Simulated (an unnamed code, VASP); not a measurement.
GaP: VASP beside the unnamed code

```
Ga P
1.0
     3.88121    0.00000    0.00000
    -1.94060    3.36122    0.00000
     0.00000    0.00000   18.29361
Ga P
2 2
Direct
  0.33333 0.66667 0.26768
  0.66667 0.33333 0.48780
  0.66667 0.33333 0.24599
  0.00000 0.00000 0.46611
```

Alike in both runs: task single point; functional PBE; dispersion D3(BJ); k mesh 9 × 9 × 1; occupations gaussian, width 0.05 eV; no spin polarisation.

|  | VASP | unnamed code |
| --- | --- | --- |
| version | VASP 6.6.1 | unnamed code |
| potentials or method | VASP PAW PBE potentials, release 64 (Ga_d, P), cutoff 400 eV | scalar-relativistic, plane waves, PAW |
| valence electrons in the cell | 36 | 36 |

The unnamed code gave:

| Quantity | Value |
| --- | --- |
| gap on the k mesh at the Fermi level (eV) | 1.25 |
| least direct gap on the mesh (eV) | 1.61 |
| rms of the force components (eV/Å) | 0.035 |

**Question.** Which values does VASP return?

**Answer.** gap on the k mesh at the Fermi level (eV): 1.26; least direct gap on the mesh (eV): 1.61; rms of the force components (eV/Å): 0.035.

Cost of the runs:

|  | VASP | unnamed code |
| --- | --- | --- |
| wall time | not given | 15 s |
| run on | 1 core | 1 thread |
| processor | AMD EPYC 7R43 (Zen 3) | Arm Neoverse N1 |
| launch command | `mpirun -np 1 vasp_std > vasp.out` | `dft run input.yaml --threads 1 --pin off --max-ram 3072MiB --backend cpu --events-out ev --progress --plain --runs-dir out` |

Each run was timed once on a shared host, so it is rough. A time includes anything else that the run computed. The unnamed code was a development build. These times show the scale of the cost.
